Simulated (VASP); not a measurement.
# W (R-3m) in VASP: a series of runs

W is run at these levels: LDA; tasks: single point.

Program: VASP 6.6.1. These are calculated values, not measurements. Logs are shortened: lines on timing, memory, paths and dates and some standing lists are left out, and cuts for length are marked.

### Step 1. The cell of the first run

It takes space group R-3m (No. 166, trigonal). Conventional cell: a = 4.861 Å, b = 4.861 Å, c = 2.441 Å, α = 90.00°, β = 90.00°, γ = 120.00°. W (site symmetry -3m) has 14 W at 2.44 to 3.24 Å within 3.3 Å.

### Step 2. Single point, LDA (16.66 Å³/atom)

File INCAR:

```
SYSTEM = W
ALGO = Fast ; EDIFF = 1E-6
ENCUT = 520 ; ISIF = 2
ISMEAR = 0 ; LASPH = .TRUE.
LCHARG = .FALSE. ; LREAL = .FALSE.
LWAVE = .FALSE. ; NBANDS = 13
NELM = 60 ; PREC = Accurate
SIGMA = 0.15
```

File KPOINTS:

```
k-points
0
G
  22 22 22
  0 0 0
```

File POSCAR:

```
W
1.0
   -1.8218622432      1.6157217875      1.6157217875
    1.6157217875     -1.8218622432      1.6157217875
    1.6157217875      1.6157217875     -1.8218622432
W
1
Direct
    0.0000000000      0.0000000000      0.0000000000
```

Potentials or basis: VASP PAW LDA potentials, release 64 (W_sv).

On the command line:

```bash
$ cat potpaw_LDA.64/W_sv/POTCAR > POTCAR
$ mpirun -np 1 vasp_std > vasp.out
```

OUTCAR:

```text
SYSTEM = W
   EDIFF = 1E-6
   ENCUT = 520
   ISIF = 2
   ISMEAR = 0
   LASPH = .TRUE.
   LREAL = .FALSE.
   NELM = 60
   PREC = Accurate

 ion  position               nearest neighbor table
   1  0.000  0.000  0.000-

  LATTYP: Found a trigonal (rhomboedric) cell.
 ALAT       =     2.9223784530
 COS(alpha) =    -0.3836738462

  Lattice vectors:

 A1 = (  -1.8218622432,   1.6157217875,   1.6157217875)
 A2 = (   1.6157217875,  -1.8218622432,   1.6157217875)
 A3 = (   1.6157217875,   1.6157217875,  -1.8218622432)

Analysis of symmetry for initial positions (statically):
=====================================================================
 Subroutine PRICEL returns:
 Original cell was already a primitive cell.

 Routine SETGRP: Setting up the symmetry group for a
 trigonal (rhombohedral) supercell.

 Subroutine GETGRP returns: Found 12 space group operations
 (whereof 12 operations were pure point group operations)
 out of a pool of 12 trial point group operations.

The static configuration has the point symmetry D_3d.

Analysis of symmetry for dynamics (positions and initial velocities):
=====================================================================
 Subroutine PRICEL returns:
 Original cell was already a primitive cell.

 Routine SETGRP: Setting up the symmetry group for a
 trigonal (rhombohedral) supercell.

 Subroutine GETGRP returns: Found 12 space group operations
 (whereof 12 operations were pure point group operations)
 out of a pool of 12 trial point group operations.

The dynamic configuration has the point symmetry D_3d.

 Subroutine INISYM returns: Found 12 space group operations
 (whereof 12 operations are pure point group operations),
 and found     1 'primitive' translations

----------------------------------------------------------------------------------------

                                     Primitive cell

  volume of cell :      16.6570

  direct lattice vectors                    reciprocal lattice vectors
    -1.821862243  1.615721788  1.615721788     0.042542183  0.333444163  0.333444163
     1.615721788 -1.821862243  1.615721788     0.333444163  0.042542183  0.333444163
     1.615721788  1.615721788 -1.821862243     0.333444163  0.333444163  0.042542183

  length of vectors
[... 79 lines left out ...]
   NELM   =     60;   NELMIN=  2; NELMDL= -5     # of ELM steps
   EDIFF  = 0.1E-05   stopping-criterion for ELM
   LREAL  =      F    real-space projection
[... 7 lines left out ...]
   TEBEG  =    0.0;   TEEND  =   0.0 temperature during run
   PSTRESS=    0.0 pullay stress
   NELECT =      14.0000    total number of electrons
   NUPDOWN=      -1.0000    fix difference up-down
   EMIN   =  10.00;   EMAX   =-10.00  energy-range for DOS
   EFERMI =   0.00;   METHOD = LEGACY
   ISMEAR =     0;   SIGMA  =   0.15  broadening in eV -4-tet -1-fermi 0-gaus
   EFERMI_NEDOS =   21; number of points for ismear=-14 and -15
   IALGO  =     68    algorithm
   IMIX   =      4    mixing-type and parameters
     AMIX     =   0.40;   BMIX     =  1.00
     AMIX_MAG =   1.60;   BMIX_MAG =  1.00
  volume/ion in A,a.u.               =      16.66       112.41
  Fermi-wavevector in a.u.,A,eV,Ry     =   1.544965  2.919560 32.475966  2.386916
  Thomas-Fermi vector in A             =   2.650411
   LORBIT       =      0    0 simple, 1 ext, 2 COOP (PROOUT), +10 PAW based schemes
   GGA     = CA    functional components
   LHFCALC =     F    Hartree Fock is set to
   AEXX    =    0.0000 exact exchange contribution
   IVDW    =     0    specifies the selected vdW correction
   LEPSILON=     F    determine dielectric tensor
   LRPA    =     F    only Hartree local field effects (RPA)
 non-spin polarized calculation
 RMM-DIIS sequential band-by-band and
 Gauss-broadening in eV      SIGMA  =   0.15
  energy-cutoff  :      520.00
  volume of cell :       16.66
 maximum number of plane-waves:       459
 NGX is ok and might be reduce to    24

 number of electron      14.0000001 magnetization

 Free energy of the ion-electron system (eV)
  ---------------------------------------------------
  ext. energy  EPLUGINS =         0.00000000
  ---------------------------------------------------
  free energy    TOTEN  =       -13.58281275 eV

  energy without entropy =      -13.57752425  energy(sigma->0) =      -13.58016850

 E-fermi :  10.6585     XC(G=0): -13.5082

 val. band max:       10.6542741202   @ k =  -0.1364  -0.1818   0.0909
 cond. band min:      10.6587210291   @ k =  -0.1818  -0.1818   0.0455
 fundamental gap:      0.0044469089
 Fermi energy:        10.6585182161

 k-point     1 :       0.0000    0.0000    0.0000
  band No.  band energies     occupation
      1     -63.2378      2.00000
      2     -27.2902      2.00000
      3     -27.2902      2.00000
      4     -26.4405      2.00000
      5       1.3992      2.00000
      6       7.1613      2.00000
      7       9.6080      2.00000
      8       9.6080      2.00000
      9      13.9589      0.00000
     10      13.9589      0.00000
     11      22.9178      0.00000
     12      26.2608      0.00000
     13      26.2608      0.00000
[... 354 lines left out ...]
  band No.  band energies     occupation
      1     -62.9854      2.00000
      2     -28.6983      2.00000
      3     -27.4607      2.00000
      4     -27.1463      2.00000
      5       4.9134      2.00000
      6       7.5745      2.00000
      7      11.0043      0.00111
      8      12.1435      0.00000
      9      12.8286      0.00000
     10      15.6442      0.00000
     11      21.9204      0.00000
     12      23.3558      0.00000
     13      27.8918      0.00000

 [... further k-points ...]

------------------------ aborting loop because EDIFF is reached ----------------------------------------

  FORCE on cell =-STRESS in cart. coord.  units (eV):
  Direction    XX          YY          ZZ          XY          YZ          ZX
  --------------------------------------------------------------------------------------
  -------------------------------------------------------------------------------------
  Total       -1.0055468     -1.0055468     -1.0055468      2.6186044      2.6186044      2.6186044
  in kB      -96.7199532    -96.7199532    -96.7199532    251.8742015    251.8742015    251.8742015
  external PRESSURE =     -96.7199532 kB  Pullay stress =       0.0000000 kB

 VOLUME and BASIS-vectors are now :
 -----------------------------------------------------------------------------
  energy-cutoff  :      520.00
  volume of cell :       16.66
      direct lattice vectors                 reciprocal lattice vectors
    -1.821862243  1.615721788  1.615721788     0.042542183  0.333444163  0.333444163
     1.615721788 -1.821862243  1.615721788     0.333444163  0.042542183  0.333444163
     1.615721788  1.615721788 -1.821862243     0.333444163  0.333444163  0.042542183

 POSITION                                       TOTAL-FORCE (eV/Angst)
 -----------------------------------------------------------------------------------
      0.00000      0.00000      0.00000         0.000000      0.000000      0.000000
 -----------------------------------------------------------------------------------
    total drift:                               -0.000000      0.000000      0.000000

  FREE ENERGIE OF THE ION-ELECTRON SYSTEM (eV)
  ---------------------------------------------------
  free  energy   TOTEN  =       -13.5828127541 eV

  energy  without entropy=      -13.5775242451  energy(sigma->0) =      -13.58016850
```

OSZICAR:

```text
N       E                     dE             d eps       ncg     rms          rms(c)
DAV:   1     0.844376124828E+02    0.84438E+02   -0.74700E+03 26741   0.121E+03
DAV:   2    -0.125414240715E+02   -0.96979E+02   -0.93009E+02 29869   0.315E+02
DAV:   3    -0.142227643692E+02   -0.16813E+01   -0.16752E+01 29744   0.403E+01
DAV:   4    -0.142299720903E+02   -0.72077E-02   -0.72076E-02 29294   0.293E+00
DAV:   5    -0.142300367847E+02   -0.64694E-04   -0.64695E-04 30094   0.262E-01    0.204E+01
RMM:   6    -0.137164690437E+02    0.51357E+00   -0.40015E-01 29241   0.562E+00    0.849E+00
RMM:   7    -0.135867495479E+02    0.12972E+00   -0.26972E-01 29463   0.458E+00    0.655E-01
RMM:   8    -0.135828521475E+02    0.38974E-02   -0.12578E-02 32603   0.122E+00    0.168E-01
RMM:   9    -0.135827998891E+02    0.52258E-04   -0.20652E-03 32431   0.521E-01    0.707E-02
RMM:  10    -0.135828075803E+02   -0.76912E-05   -0.25977E-04 34203   0.195E-01    0.123E-02
RMM:  11    -0.135828113018E+02   -0.37215E-05   -0.62465E-05 33993   0.944E-02    0.468E-03
RMM:  12    -0.135828124877E+02   -0.11859E-05   -0.14414E-05 30061   0.432E-02    0.200E-03
RMM:  13    -0.135828127541E+02   -0.26644E-06   -0.28654E-06 24147   0.192E-02
   1 F= -.13582813E+02 E0= -.13580168E+02  d E =-.528851E-02
```

stdout:

```text
POSCAR found type information on POSCAR W
 POSCAR found :  1 types and       1 ions
 scaLAPACK will be used
 LDA part: xc-table for (Slater(with rela. corr.)+CA(PZ))
 , standard interpolation
 POSCAR, INCAR and KPOINTS ok, starting setup
 FFT: planning ... GRIDC
 FFT: planning ... GRID_SOFT
 FFT: planning ... GRID
 WAVECAR not read
 entering main loop
WARNING in EDDRMM: call to ZHEGV failed, returncode =   8  4     12
WARNING in EDDRMM: call to ZHEGV failed, returncode =   8  4     12
WARNING in EDDRMM: call to ZHEGV failed, returncode =   8  4     13
WARNING in EDDRMM: call to ZHEGV failed, returncode =   6  3     12
WARNING in EDDRMM: call to ZHEGV failed, returncode =   8  4     13
```

Run time: 1.8 min. Hardware: 1 thread of Intel Xeon 6975P-C, shared host; peak memory 0.31 GiB.

What came out:

```yaml
Free_energy: -13.5828 eV
Pressure: -9.7 GPa
Band_gap_on_the_k_mesh: zero (bands 7 and 8 overlap by 4.52 eV)
```

Stress tensor (GPa, compression positive):
```
-9.67 25.19 25.19
25.19 -9.67 25.19
25.19 25.19 -9.67
```

Caveat: the cell stands under tension; spin-orbit coupling is left out, which moves the levels of the heavy elements.

### Step 3. Single point, LDA (16.66 Å³/atom)

File INCAR:

```
  PREC = Accurate
  ENCUT = 520
  EDIFF = 1E-7
  ISMEAR = 0
  SIGMA = 0.15
  LREAL = F
  LASPH = T
  NELM = 100
  ALGO = Fast
  ISIF = 2
  LWAVE = F
  LCHARG = T
  GGA = CA
  LELF = T
  LVHAR = T
  NBANDS = 13
```

File KPOINTS:

```
Automatic mesh
0
Gamma
  22 22 22
```

File POSCAR:

```
W
1.0
   -0.9617263276      1.6769959907      1.6769959907
    1.6769959907     -0.9617263276      1.6769959907
    1.6769959907      1.6769959907     -0.9617263276
W
1
Direct
    0.0000000000      0.0000000000      0.0000000000
```

Potentials or basis: VASP PAW LDA potentials, release 64 (W_sv).

On the command line:

```bash
$ cat potpaw_LDA.64/W_sv/POTCAR > POTCAR
$ mpirun -np 1 vasp_std > vasp.out
```

Run time: 2.1 min. Hardware: 1 thread of Intel Xeon 6975P-C, shared host; peak memory 0.3 GiB.

Results (log left out):

| Property | Result |
| --- | --- |
| Free energy | -12.6898 eV |
| Pressure | 12.3 GPa |
| Band gap on the k mesh | zero (bands 7 and 8 overlap by 3.08 eV) |

Stress tensor (GPa, compression positive):
```
12.31 -7.23 -7.23
-7.23 12.31 -7.23
-7.23 -7.23 12.31
```

Levels at points of the mesh, in eV from the Fermi level:
```tsv
k point	band 3	band 4	band 5	band 6	band 7	band 8	band 9	band 10	band 11	band 12
(0.00, 0.00, 0.00)	-37.31	-37.31	-9.01	-4.79	-4.79	4.85	5.20	5.20	14.86	14.86
(0.50, 0.00, 0.00)	-37.26	-37.16	-5.39	-3.79	-0.59	0.91	1.18	5.54	10.44	14.14
(0.50, 0.50, 0.00)	-38.74	-37.06	-6.30	-3.22	1.63	2.06	4.61	6.14	8.29	15.19
(0.50, 0.50, 0.50)	-38.65	-38.47	-4.81	-4.81	-3.71	7.15	8.57	8.57	12.06	12.06
```

Caveat: the cell stands under pressure; spin-orbit coupling is left out, which moves the levels of the heavy elements.

### Step 4. Single point, LDA (17.27 Å³/atom)

This run uses another cell than the first one, of 17.27 Å³/atom.

File INCAR:

```
  PREC = Accurate
  ENCUT = 520
  EDIFF = 1E-6
  ISMEAR = 0
  SIGMA = 0.15
  LREAL = False
  LASPH = True
  NELM = 60
  ALGO = Fast
  ISIF = 2
  LWAVE = False
  LCHARG = True
  GGA = CA
  LELF = True
  LVHAR = True
  NBANDS = 13
```

KPOINTS is that of step 3.

File POSCAR:

```
W
1.0
   -1.1951210221      1.6583314779      1.6583314779
    1.6583314779     -1.1951210221      1.6583314779
    1.6583314779      1.6583314779     -1.1951210221
W
1
Direct
    0.0000000000      0.0000000000      0.0000000000
```

On the command line:

```bash
$ cat potpaw_LDA.64/W_sv/POTCAR > POTCAR
$ mpirun -np 1 vasp_std > vasp.out
```

It took 1.9 min on 1 thread of Intel Xeon 6975P-C, shared host; peak memory 0.3 GiB.

Results (log left out):

| Quantity | Value |
| --- | --- |
| Free energy | -13.1715 eV |
| Pressure | -8.6 GPa |
| Band gap on the k mesh | zero (bands 7 and 8 overlap by 2.76 eV) |

Stress tensor (GPa, compression positive):
```
 -8.64 -13.20 -13.20
-13.20  -8.64 -13.20
-13.20 -13.20  -8.64
```

Levels at points of the mesh, in eV from the Fermi level:
```
           k point  band 5  band 6  band 7  band 8  band 9  band 10
(0.00, 0.00, 0.00)   -9.00   -3.93   -3.93    2.89    3.95     3.95
(0.50, 0.00, 0.00)   -5.66   -3.70   -0.60    1.62    2.14     4.17
(0.50, 0.50, 0.00)   -5.86   -3.52    1.47    2.12    2.91     7.15
(0.50, 0.50, 0.50)   -5.06   -5.06   -1.45    6.90    7.14     7.14
```

Caveat: the cell stands under tension; spin-orbit coupling is left out, which moves the levels of the heavy elements.

### Step 5. Single point, LDA (17.27 Å³/atom)

This run uses another cell than the first one, of 17.27 Å³/atom.

File INCAR:

```
SYSTEM = W
ALGO     = Fast           ! electronic algorithm
EDIFF    = 1E-7           ! SCF threshold, eV
ENCUT    = 520            ! plane-wave cutoff, eV
ISIF     = 2              ! what is computed and relaxed
ISMEAR   = 0              ! smearing method
LASPH    = .TRUE.         ! aspherical terms in the spheres
LCHARG   = .FALSE.        ! write CHGCAR
LREAL    = .FALSE.        ! projectors in reciprocal space
LWAVE    = .FALSE.        ! write WAVECAR
NBANDS   = 13             ! bands
NELM     = 60             ! most SCF steps
PREC     = Accurate       ! precision mode
SIGMA    = 0.15           ! smearing width, eV
```

File KPOINTS:

```
k-points
0
G
  22 22 22
  0 0 0
```

File POSCAR:

```
W
1.0
   -2.0616282400      1.6558081056      1.6558081056
    1.6558081056     -2.0616282400      1.6558081056
    1.6558081056      1.6558081056     -2.0616282400
W
1
Direct
    0.0000000000      0.0000000000      0.0000000000
```

On the command line:

```bash
$ cat potpaw_LDA.64/W_sv/POTCAR > POTCAR
$ mpirun -np 1 vasp_std > vasp.out
```

It took 2.3 min on 1 thread of Intel Xeon 6975P-C, shared host; peak memory 0.32 GiB.

Results (log left out):

| Property | Result |
| --- | --- |
| Free energy | -11.7876 eV |
| Pressure | 23.3 GPa |
| Band gap on the k mesh | zero (bands 7 and 8 overlap by 4.47 eV) |

Stress tensor (GPa, compression positive):
```
23.29 63.25 63.25
63.25 23.29 63.25
63.25 63.25 23.29
```

Levels at points of the mesh, in eV from the Fermi level:
| k point | band 5 | band 6 | band 7 | band 8 | band 9 | band 10 |
| --- | --- | --- | --- | --- | --- | --- |
| (0.00, 0.00, 0.00) | -8.94 | -5.68 | -1.96 | -1.96 | 6.04 | 6.04 |
| (0.50, 0.00, 0.00) | -6.09 | -4.22 | 0.79 | 1.02 | 3.19 | 4.29 |
| (0.50, 0.50, 0.00) | -6.45 | -5.44 | -1.19 | 2.29 | 5.05 | 6.21 |
| (0.50, 0.50, 0.50) | -6.12 | -6.12 | 2.51 | 2.51 | 6.51 | 7.65 |

Caveat: the cell stands under pressure; spin-orbit coupling is left out, which moves the levels of the heavy elements.

### Step 6. Single point, LDA (17.27 Å³/atom)

This run uses another cell than the first one, of 17.27 Å³/atom.

File INCAR:

```
PREC     = Accurate       # precision mode
ENCUT    = 520            # plane-wave cutoff, eV
EDIFF    = 1E-6           # SCF threshold, eV
ISMEAR   = 0              # smearing method
SIGMA    = 0.15           # smearing width, eV
LREAL    = False          # projectors in reciprocal space
LASPH    = True           # aspherical terms in the spheres
NELM     = 100            # most SCF steps
ALGO     = Fast           # electronic algorithm
ISIF     = 2              # what is computed and relaxed
LWAVE    = False          # write WAVECAR
LCHARG   = True           # write CHGCAR
GGA      = CA             # functional
LELF     = True           # ELF
LVHAR    = True         
NBANDS   = 13             # bands
```

File KPOINTS:

```
Automatic mesh
0
Gamma
  22 22 22
```

File POSCAR:

```
W
1.0
   -2.5087713340      1.7341545064      1.7341545064
    1.7341545064     -2.5087713340      1.7341545064
    1.7341545064      1.7341545064     -2.5087713340
W
1
Direct
    0.0000000000      0.0000000000      0.0000000000
```

Potentials or basis: VASP PAW LDA potentials, release 64 (W_sv).

On the command line:

```bash
$ cat potpaw_LDA.64/W_sv/POTCAR > POTCAR
$ mpirun -np 1 vasp_std > vasp.out
```

Run time: 4.9 min. Hardware: 1 thread of Intel Xeon 6975P-C, shared host; peak memory 0.33 GiB.

The run converged. Its results:

```yaml
Free_energy: 1.8847 eV
Pressure: 285.7 GPa
Band_gap_on_the_k_mesh: zero (bands 7 and 8 overlap by 8.66 eV)
```

Stress tensor (GPa, compression positive):
```
285.68 301.30 301.30
301.30 285.68 301.30
301.30 301.30 285.68
```

Levels at points of the mesh, in eV from the Fermi level:
| k point | band 3 | band 4 | band 5 | band 6 | band 7 | band 8 | band 9 | band 10 | band 11 | band 12 |
| --- | --- | --- | --- | --- | --- | --- | --- | --- | --- | --- |
| (0.00, 0.00, 0.00) | -41.12 | -29.76 | -10.03 | -4.53 | -4.53 | -4.21 | 7.81 | 14.38 | 14.38 | 17.28 |
| (0.50, 0.00, 0.00) | -36.21 | -36.19 | -10.40 | -10.13 | 3.80 | 4.26 | 5.99 | 7.77 | 13.22 | 17.13 |
| (0.50, 0.50, 0.00) | -41.15 | -29.76 | -7.96 | -5.50 | -2.11 | -1.83 | 1.25 | 6.85 | 14.57 | 17.30 |
| (0.50, 0.50, 0.50) | -36.22 | -36.22 | -10.47 | -10.47 | 4.45 | 4.45 | 8.70 | 11.50 | 11.50 | 13.79 |

Caveat: atoms lie so close that the PAW spheres overlap strongly, which falsifies energies and pressures; the cell stands under pressure; spin-orbit coupling is left out, which moves the levels of the heavy elements.

### Step 7. The runs side by side

| cell | further INCAR settings | gap on the mesh (eV) | pressure (GPa) |
| --- | --- | --- | --- |
| a = 2.922 Å, angles 112.6°, 1 atom | ALGO = Fast; EDIFF = 1e-06; NBANDS = 13 | none | -9.7 |
| a = 2.559 Å, angles 93.6°, 1 atom | ALGO = Fast; EDIFF = 1e-07; NBANDS = 13 | none | 12.3 |
| a = 2.632 Å, angles 100.1°, 1 atom | ALGO = Fast; EDIFF = 1e-06; NBANDS = 13 | none | -8.6 |
| a = 3.120 Å, angles 114.8°, 1 atom | ALGO = Fast; EDIFF = 1e-07; NBANDS = 13 | none | 23.3 |
| a = 3.508 Å, angles 117.6°, 1 atom | ALGO = Fast; EDIFF = 1e-06; NBANDS = 13 | none | 285.7 |

Alike in all rows: task single point; level LDA; potentials or basis VASP PAW LDA potentials, release 64 (W_sv); no spin polarisation; k mesh 22 × 22 × 22; cutoff (eV) 520; smearing gaussian 0.15 eV.

Caveats: spin-orbit coupling is left out, which moves the levels of the heavy elements; the cell stands under pressure (at least some runs); the cell stands under tension (at least some runs); atoms lie so close that the PAW spheres overlap strongly, which falsifies energies and pressures (at least some runs).

Absolute energies hang on the potentials; compare differences alone.
